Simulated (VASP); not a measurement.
Here is a VASP 6.6.1 calculation.

File INCAR:

```
ALGO = Normal
EDIFF = 1E-7
EDIFFG = -0.03
ENCUT = 520
GGA = PS
GGA_COMPAT = F
IBRION = 2
ISIF = 2
ISMEAR = -1
ISYM = -1
KPAR = 1
LASPH = T
LCHARG = F
LREAL = Auto
LWAVE = F
NELM = 120
NELMIN = 4
NSW = 100
PREC = Accurate
SIGMA = 0.05
```

Contents of KPOINTS:

```
explicit points
1
Reciprocal
  0.25000000   0.25000000   0.25000000 1
```

The input POSCAR:

```
Al48O71
1.0
    9.5478620000      0.0000000000      0.0000000000
   -4.7739310000      8.2686910000      0.0000000000
    0.0000000000      0.0000000000     13.0135760000
Al O
48 71
Direct
    0.3331700000      0.1665090000      0.1844470000
    0.3350030000      0.6699150000      0.1847680000
    0.8328770000      0.1673180000      0.1832560000
    0.8331590000      0.6703930000      0.1871750000
    0.1649030000      0.3336080000      0.0175110000
    0.1672810000      0.8344630000      0.0197570000
[... 111 lines left out ...]
    0.6647790000      0.4890650000      0.9165820000
    0.6667760000      0.9852130000      0.9164140000
```

Potentials or basis: VASP PAW PBE potentials, release 64 (Al, O).

Command:

```sh
$ cat potpaw_PBE.64/Al/POTCAR potpaw_PBE.64/O/POTCAR > POTCAR
$ mpirun -np 8 vasp_std > vasp.out
```

(1) What does it give for the energy gained by relaxing?

(2) What does it give for the band gap on the k mesh?

Answers

(1) 11.9 meV/atom.

(2) 4.40 eV.

Timing: the PBEsol relaxation behind this (119 atoms in its input) took 24 min of wall time on 8 MPI ranks of Intel Xeon Platinum 8488C (Sapphire Rapids). The host was shared, so the time is rough.
